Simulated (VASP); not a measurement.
Input of a VASP 6.6.1 run:

Contents of INCAR:

```
PREC     = Accurate       # precision mode
ENCUT    = 400            # plane-wave cutoff, eV
EDIFF    = 1E-6           # SCF threshold, eV
ISMEAR   = -1             # smearing method
SIGMA    = 0.01           # smearing width, eV
LREAL    = Auto         
LASPH    = True           # aspherical terms in the spheres
NELM     = 120            # most SCF steps
ALGO     = Normal         # electronic algorithm
ISIF     = 2              # what is computed and relaxed
LWAVE    = False          # write WAVECAR
LCHARG   = True           # write CHGCAR
GGA      = PE             # functional
LELF     = True           # ELF
LVHAR    = True         
NELECT   = 278.0        
NBANDS   = 159            # bands
GGA_COMPAT= False
```

File KPOINTS:

```
Automatic mesh
0
Gamma
  1 1 1
```

Contents of POSCAR:

```
Cd15S16
1.0
    8.3277842500     -0.0000000600      0.0000000000
   -4.1638920700      7.2120727400      0.0000000000
    0.0000000000      0.0000000000     13.5350132800
Cd S
15 16
Direct
    0.3313172321      0.1657846590      0.2647032497
    0.1655554995      0.3314539517      0.0021046156
    0.3518121244      0.1760346944      0.7448630298
    0.1594339999      0.3190483641      0.4970764240
    0.3330579290      0.6667522907      0.2555934692
    0.1654465107      0.8343767772      0.0020613205
    0.3330871595      0.6667154081      0.7470155212
    0.1591715384      0.8405439363      0.4970960028
    0.8340514111      0.1658693822      0.2646632793
    0.6665049855      0.3334360491      0.0069349027
    0.8238830439      0.1760790684      0.7448789145
    0.8339478724      0.6686306730      0.2646558911
    0.6683364361      0.8344185170      0.0020523068
    0.8237424956      0.6480748625      0.7448742599
    0.6808163209      0.8407289082      0.4970790838
    0.3457207367      0.1729160348      0.4454377602
    0.1658181861      0.3320098252      0.1869980433
    0.3351144974      0.1677068526      0.9340400884
    0.1659360661      0.3321929903      0.6871953361
    0.3331009412      0.6667535386      0.4386153805
    0.1656663062      0.8340853215      0.1869682687
    0.3330670083      0.6667130509      0.9355434485
    0.1658121793      0.8339702367      0.6872152844
    0.8270506365      0.1731294310      0.4454024444
    0.6664650798      0.3334551836      0.1910170272
    0.8322361176      0.1677706387      0.9340546432
    0.6665090821      0.3333986118      0.6649393550
    0.8267935233      0.6543270180      0.4453899583
    0.6677604047      0.8341728179      0.1869556348
    0.8321024359      0.6648314878      0.9340486587
    0.6676413943      0.8340301404      0.6872014683
```

Potentials or basis: VASP PAW PBE potentials, release 64 (Cd, S).

The run is started by

```bash
$ cat potpaw_PBE.64/Cd/POTCAR potpaw_PBE.64/S/POTCAR > POTCAR
$ mpirun -np 1 vasp_gam > vasp.out
```

Question: What does it give for the largest force?

Answer: 0.065 eV/Å.

Forces in eV/Å, atoms in the order of the input:
```
Cd  -0.004 -0.002 -0.015
Cd   0.000  0.000 -0.003
Cd   0.001  0.000  0.002
Cd   0.000  0.001 -0.005
Cd  -0.002  0.001 -0.011
Cd  -0.001  0.000 -0.002
Cd   0.002  0.000  0.002
Cd   0.002 -0.001 -0.005
Cd   0.003 -0.001 -0.015
Cd  -0.001  0.001 -0.005
Cd  -0.001  0.001  0.001
Cd   0.000  0.004 -0.015
Cd   0.001  0.000 -0.002
Cd   0.000 -0.001  0.002
Cd   0.000 -0.001 -0.005
S    0.048  0.029  0.033
S    0.000 -0.003  0.003
S    0.000 -0.001 -0.004
S   -0.001 -0.008  0.002
S    0.000  0.000  0.025
S   -0.002  0.002  0.003
S    0.000  0.000 -0.001
S   -0.007  0.004  0.002
S   -0.049  0.028  0.033
S    0.000  0.000  0.003
S    0.001 -0.001 -0.004
S    0.000  0.000 -0.054
S    0.000 -0.056  0.033
S    0.003  0.001  0.003
S    0.000  0.001 -0.004
S    0.006  0.004  0.002
```

Caveat: the k points lie up to 0.87 Å⁻¹ apart, too coarse for converged energies, forces and pressures; the cell carries a net charge on a neutralising background, which shifts energy and pressure.

Cost: the PBE single point behind this (31 atoms in its input) took 4.5 min (wall time) on one MPI rank of Intel Xeon 8481C. The host was shared with other jobs, which can slow a run.
